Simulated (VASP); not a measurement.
Write the native input for VASP 6.6.1 that does the following.

| Property | Result |
| --- | --- |
| Task | relaxation of cell and atoms |
| Functional | BLYP |
| Dispersion | D3(BJ) |
| Potentials or basis | VASP PAW PBE potentials, release 64 (Sb) |
| Cutoff | 600 eV |
| k mesh | 6 × 6 × 6 |
| Occupations | fermi-dirac, width 0.05 eV |
| Spin | non-collinear spin, zero start, spin-orbit coupling |
| Starting moments | [[0.0, 0.0, 0.0], [0.0, 0.0, 0.0]] μB |
| Dipole correction | no |
| Further INCAR settings | ALGO = Normal; EDIFF = 1e-07; IBRION = 2; EDIFFG = -0.02; NSW = 80; ISIF = 3 |

The structure of Sb lies in POSCAR:

```
Sb
1.0
    2.1542000000      1.2437279499      3.7580000000
   -2.1542000000      1.2437279499      3.7580000000
    0.0000000000     -2.4874558998      3.7580000000
Sb
2
Direct
    0.7665100000      0.7665100000      0.7665100000
    0.2334900000      0.2334900000      0.2334900000
```

The input as run:

INCAR

```
PREC = Accurate
ENCUT = 600
EDIFF = 1E-7
ISMEAR = -1
SIGMA = 0.05
LREAL = F
LASPH = T
NELM = 150
ALGO = Normal
ISIF = 3
LWAVE = F
LCHARG = F
LNONCOLLINEAR = T
MAGMOM = 0 0 0 0 0 0
LORBIT = 11
LSORBIT = T
GGA_COMPAT = F
LORBMOM = T
GGA = B5
ALDAX = 1.0
AGGAX = 1.0
AGGAC = 1.0
ALDAC = 0.0
IVDW = 12
VDW_S6 = 1.0
VDW_S8 = 2.6996
VDW_A1 = 0.4298
VDW_A2 = 4.2359
IBRION = 2
NSW = 80
EDIFFG = -0.02
```

KPOINTS

```
Automatic mesh
0
Gamma
  6 6 6
```

Potentials or basis: VASP PAW PBE potentials, release 64 (Sb).

Command:

```sh
$ cat potpaw_PBE.64/Sb/POTCAR > POTCAR
$ mpirun -np 1 vasp_ncl > vasp.out
```

It gave:

```yaml
Relaxed_volume: 30.75 Å³/atom
Relaxed_cell: a = 4.522 Å, b = 4.522 Å, c = 4.522 Å, α = 57.41°, β = 57.41°, γ = 57.41°
Space_group_after_relaxing_to_0.1_Å: R-3m (No. 166)
Energy_gained_by_relaxing: 2.3 meV/atom
Ionic_steps: 6
Pressure_after_relaxing: 0.0 GPa
Largest_force_after_relaxing: 0.005 eV/Å
Net_moment: 0.00 μB per cell
Valence_electrons_inside_the_program's_atomic_spheres: Sb 2.44
Dispersion_energy_per_atom: -1.090 eV
```

Caveat: the dispersion term is far too large for a dense solid, which distorts pressure and volume; the PAW data sets were made with another functional, which shifts forces and pressure a little.

It took 6.3 min on 1 thread of Intel(R) Xeon(R) Platinum 8259CL CPU @ 2.50GHz (Skylake/Cascade Lake), on a shared host, peak memory 0.42 GiB.
